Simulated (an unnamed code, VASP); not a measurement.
Two plane-wave programs on SnO

File INCAR:

```
SYSTEM = SnO
ALGO = Normal
EDIFF = 1E-6
ENCUT = 520
GGA = PS
ISIF = 2
ISMEAR = 0
KPAR = 4
LASPH = .TRUE.
LCHARG = .FALSE.
LREAL = .FALSE.
LWAVE = .FALSE.
NBANDS = 28
NELM = 100
PREC = Accurate
SIGMA = 0.15
```

File KPOINTS:

```
k-points
0
G
  12 12 10
  0 0 0
```

POSCAR

```
SnO
1.0
    3.8258936214     -0.0005059005      0.0118848560
   -0.0005059005      3.7838979460      0.0186127959
    0.0148450266      0.0232487000      4.7941324482
Sn O
2 2
Direct
   -0.0210293412      0.5186185148      0.2196747329
    0.5194235431     -0.0143247979      0.7883141035
   -0.0624028911      0.0094753915      0.0283650211
    0.5640086891      0.4862308917     -0.0363538575
```

Input for the unnamed code:

```yaml
crystal:
  lattice:
    - [3.8258936214, -0.0005059005, 0.011884856]
    - [-0.0005059005, 3.783897946, 0.0186127959]
    - [0.0148450266, 0.0232487, 4.7941324482]
  atoms:
    - { symbol: Sn, position: [-0.0210293412, 0.5186185148, 0.2196747329] }
    - { symbol: Sn, position: [0.5194235431, -0.0143247979, 0.7883141035] }
    - { symbol: O, position: [-0.0624028911, 0.0094753915, 0.0283650211] }
    - { symbol: O, position: [0.5640086891, 0.4862308917, -0.0363538575] }
basis:
  ecutwfc: 420
kpoints:
  mp_grid: { grid: [12, 12, 10] }
hamiltonian:
  xc: pbesol
scf:
  occupations: { method: gaussian, width: 0.15 }
output:
  forces: true
  stress: true
  eigenvalues: true
```

Change from the starting cell: all atoms moved at random (sigma 0.15 Å a component), cell strained at random (sigma 0.01).

Alike in both runs: task single point; functional PBEsol; k mesh 12 × 12 × 10; occupations gaussian, width 0.15 eV; no spin polarisation.

```csv
,VASP,unnamed code
version,VASP 6.6.1,unnamed code
potentials or method,"VASP PAW PBE potentials, release 64 (Sn_d, O)","scalar-relativistic, plane waves, PAW"
plane-wave cutoff (eV),520,420
valence electrons in the cell,40,40
```

The unnamed code gave:

```
gap on the k mesh at the Fermi level (eV)                     : 0.29
least direct gap on the mesh (eV)                             : 1.30
pressure (GPa)                                                : 15.9
traceless stress, the component that is largest in VASP (GPa) : 8.97
rms of the force components (eV/Å)                            : 1.845
```

What did VASP give for the same quantities?

gap on the k mesh at the Fermi level (eV): 0.28; least direct gap on the mesh (eV): 1.27; pressure (GPa): 16.2; traceless stress, the component that is largest in VASP (GPa): 9.20; rms of the force components (eV/Å): 1.886.

VASP's potentials were made for PBE, not for PBEsol. Atom by atom the forces differ by 0.048 eV/Å (rms over components). The functional is the same, so the differences come from potentials, cutoffs and numerics.

Cost of the runs:

- unnamed code: 27 s of wall time on 2 threads of an Intel Xeon 6975P-C (Granite Rapids), started by `dft run input.yaml --threads 2 --pin off --max-ram 5120MiB --backend cpu --events-out ev --progress --plain --runs-dir out`.

Each time is that of a single run on a host shared with other jobs, which can slow it. A time includes anything else that the run computed. The unnamed code was a development build. These times show the scale of the cost.
